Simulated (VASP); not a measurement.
Crystal: PbSe2.

```
Pb Se
1.0
     0.00000    3.37606    3.37606
     3.37606    0.00000    3.37606
     3.37606    3.37606    0.00000
Pb Se
1 2
Direct
  0.00000 0.00000 0.00000
  0.25000 0.25000 0.25000
  0.75000 0.75000 0.75000
```

```yaml
Program: VASP 6.6.1
Task: relaxation of cell and atoms
Functional: PBEsol
Potentials_or_basis: VASP PAW PBE potentials, release 64 (Pb_d, Se)
Cutoff: 500 eV
k_mesh: 6 × 6 × 6
Occupations: fermi-dirac, width 0.03 eV
Spin: no spin polarisation
```

At the start: pressure 5.9 GPa; volume 25.65 Å³/atom.

Problem. Where does the relaxation end?

Solution. Over 3 steps the energy falls by 44.6 meV/atom and the volume is 28.29 Å³/atom (+10.3 %); space group Fm-3m (No. 225, to 0.1 Å) before and after.

Step by step:
```csv
step,energy change (eV),largest force (eV/Å),pressure (GPa),volume (Å³)
1,0.0000,0.0000,5.93,76.96
2,-0.1178,0.0000,-1.58,88.04
3,-0.1339,0.0000,0.02,84.87
```

Final structure:
```yaml
crystal:
  lattice:
    - [0.00000, 3.48795, 3.48795]
    - [3.48795, 0.00000, 3.48795]
    - [3.48795, 3.48795, 0.00000]
  atoms:
    - { symbol: Pb, position: [0.00000, 0.00000, 0.00000] }
    - { symbol: Se, position: [0.25000, 0.25000, 0.25000] }
    - { symbol: Se, position: [0.75000, 0.75000, 0.75000] }
```

Caveat: the structure was generated, so it needn't be the stable form of PbSe2; the PAW data sets were made with another functional, which shifts forces and pressure a little.

The PBEsol cell relaxation behind this (3 atoms in its input) took 80 s of wall time on one MPI rank of Intel Xeon 8481C. Command: `mpirun -np 1 vasp_std > vasp.out`. The host was shared, so the time is rough.
